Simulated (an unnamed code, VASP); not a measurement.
## K: VASP beside the unnamed code

```
CELL_PARAMETERS angstrom
3.62341 0.00000 0.00000
-1.81171 3.13797 0.00000
0.00000 0.00000 5.86993
ATOMIC_POSITIONS crystal
K 0.33333 0.66667 0.25000
K 0.66667 0.33333 0.75000
```

Alike in both runs: task relaxation of cell and atoms; functional PBE; k mesh 12 × 12 × 6; occupations fermi-dirac, width 0.03 eV; no spin polarisation.

```csv
,VASP,unnamed code
version,VASP 6.6.1,unnamed code
potentials or method,"VASP PAW PBE potentials, release 64 (K_sv)","PAW with the unnamed code's default frozen-core files, scalar-relativistic"
plane-wave cutoff (eV),600,420
valence electrons in the cell,18,18
```

VASP gave:

- relaxed volume (Å³/atom): 72.99
- relaxed length of the cell vector where the two differ most in proportion (Å): 7.662

Q: Estimate the unnamed code's values.

A: Relaxed volume (Å³/atom): 74.11; relaxed length of the cell vector where the two differ most in proportion (Å): 7.702.

Noted on VASP's run: the volume moved by over 15 %.
